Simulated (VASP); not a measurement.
# BN: single point with PBE

Crystal: BN.

```
B N
1.0
     2.50084    0.00000    0.00000
    -1.25042    2.16579    0.00000
     0.00000    0.00000    6.89314
B N
2 2
Direct
  0.33333 0.66667 0.25000
  0.66667 0.33333 0.75000
  0.66667 0.33333 0.25000
  0.33333 0.66667 0.75000
```

```yaml
Program: VASP 6.6.1
Task: single point
Functional: PBE
Potentials_or_basis: VASP PAW PBE potentials, release 64 (B, N)
Cutoff: 600 eV
k_mesh: 12 × 12 × 4
Occupations: gaussian, width 0.01 eV
Spin: no spin polarisation
Dipole_correction: no
Further_INCAR_settings: ALGO = Normal; EDIFF = 1e-06; NBANDS = 16
```

```json
{
  "Pressure": "3.7 GPa",
  "Band gap on the k mesh": "4.34 eV (least direct gap 4.66 eV)"
}
```

Stress tensor (GPa, compression positive):
```
4.73 0.00 0.00
0.00 4.73 0.00
0.00 0.00 1.66
```

Levels at points of the mesh, in eV from the valence-band top:
```csv
k point,band 6,band 7,band 8,band 9,band 10,band 11
"(0.00, 0.00, 0.00)",-1.33,-1.30,-1.30,5.05,9.89,11.59
"(0.50, 0.00, 0.00)",-4.10,-1.34,-0.52,4.34,5.50,9.54
"(0.00, 0.00, 0.50)",-1.31,-1.31,-1.31,7.21,7.21,11.64
"(0.50, 0.00, 0.50)",-4.12,-0.92,-0.92,4.76,4.76,9.93
```

Run time: 29 s on 1 thread of Intel Xeon 8481C (shared host), peak memory 0.17 GiB.

Caveat: the cell stands under pressure; this functional lacks dispersion, which binds layers or chains, so the pressure and a relaxed spacing across them are unreliable. A k mesh can miss the band edges.
